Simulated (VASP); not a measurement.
ScSi2:

```
CELL_PARAMETERS angstrom
0.00000 2.87000 2.87000
2.87000 0.00000 2.87000
2.87000 2.87000 0.00000
ATOMIC_POSITIONS crystal
Sc 0.00000 0.00000 0.00000
Si 0.25000 0.25000 0.25000
Si 0.75000 0.75000 0.75000
```

* Program: VASP 6.6.1
* Task: relaxation of cell and atoms
* Functional: PBE
* Potentials or basis: VASP PAW PBE potentials, release 64 (Sc_sv, Si)
* Cutoff: 500 eV
* k mesh: 6 × 6 × 6
* Occupations: gaussian, width 0.05 eV
* Spin: no spin polarisation

At the start: pressure 26.5 GPa; volume 15.76 Å³/atom.

Question: How do energy, volume and symmetry change on relaxing?

Answer: Over 3 steps the energy falls by 296.9 meV/atom and the volume is 20.10 Å³/atom (+27.5 %); space group Fm-3m (No. 225, to 0.1 Å) before and after.

Step by step:
```tsv
step	energy change (eV)	largest force (eV/Å)	pressure (GPa)	volume (Å³)
1	0.0000	0.0000	26.51	47.28
2	-0.7505	0.0000	-5.89	67.47
3	-0.8907	0.0000	0.06	60.30
```

Final structure:
```
Sc Si
1.0
     0.00000    3.11248    3.11248
     3.11248    0.00000    3.11248
     3.11248    3.11248    0.00000
Sc Si
1 2
Direct
  0.00000 0.00000 0.00000
  0.25000 0.25000 0.25000
  0.75000 0.75000 0.75000
```

Caveat: the volume moved by over 15 % at a fixed basis, so the end points are rough; an odd number of electrons without spin polarisation forces a metal; a magnetic or distorted state may lie lower.

Time and hardware: the PBE cell relaxation behind this (3 atoms in its input) took 70 s on one MPI rank of AMD EPYC 7R43 (Zen 3). The command was `mpirun -np 1 vasp_std > vasp.out`. The host was shared, so the time is rough.
